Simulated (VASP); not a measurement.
Ca: relaxation of cell and atoms with PBEsol

Ca:

```
CELL_PARAMETERS angstrom
0.00000 2.72381 2.72381
2.72381 0.00000 2.72381
2.72381 2.72381 0.00000
ATOMIC_POSITIONS crystal
Ca 0.50000 0.50000 0.50000
```

```json
{
  "Program": "VASP 6.6.1",
  "Task": "relaxation of cell and atoms",
  "Functional": "PBEsol",
  "Potentials or basis": "VASP PAW PBE potentials, release 64 (Ca_sv)",
  "Cutoff": "600 eV",
  "k mesh": "18 × 18 × 18",
  "Occupations": "gaussian, width 0.1 eV",
  "Spin": "no spin polarisation",
  "Dipole correction": "no",
  "Further INCAR settings": "ALGO = Normal; EDIFF = 1e-07; IBRION = 2; EDIFFG = -0.01; NSW = 100; ISIF = 3"
}
```

- Relaxed volume: 40.57 Å³/atom
- Relaxed cell: a = 3.857 Å, b = 3.857 Å, c = 3.857 Å, α = 60.00°, β = 60.00°, γ = 60.00°
- Space group after relaxing (to 0.1 Å): Fm-3m (No. 225)
- Energy gained by relaxing: 0.1 meV/atom
- Ionic steps: 2
- Pressure after relaxing: 0.0 GPa
- Band gap on the k mesh: zero (bands 5 and 6 overlap by 0.27 eV)

Final structure:
```
CELL_PARAMETERS angstrom
0.00000 2.72735 2.72735
2.72735 0.00000 2.72735
2.72735 2.72735 0.00000
ATOMIC_POSITIONS crystal
Ca 0.50000 0.50000 0.50000
```

Levels at points of the mesh, in eV from the Fermi level:
| k point | band 3 | band 4 | band 5 | band 6 | band 7 | band 8 |
| --- | --- | --- | --- | --- | --- | --- |
| (0.00, 0.00, 0.00) | -22.73 | -22.73 | -4.10 | 2.38 | 2.38 | 2.38 |
| (0.50, 0.00, 0.00) | -22.76 | -22.76 | -1.02 | -0.12 | 2.26 | 2.26 |
| (0.50, 0.50, 0.00) | -22.79 | -22.79 | -0.50 | 0.54 | 1.04 | 4.23 |

Wall time 120 s on 1 thread of Intel(R) Xeon(R) 6975P-C (Granite Rapids) (shared host), peak memory 0.25 GiB.

Caveat: the PAW data sets were made with another functional, which shifts forces and pressure a little.
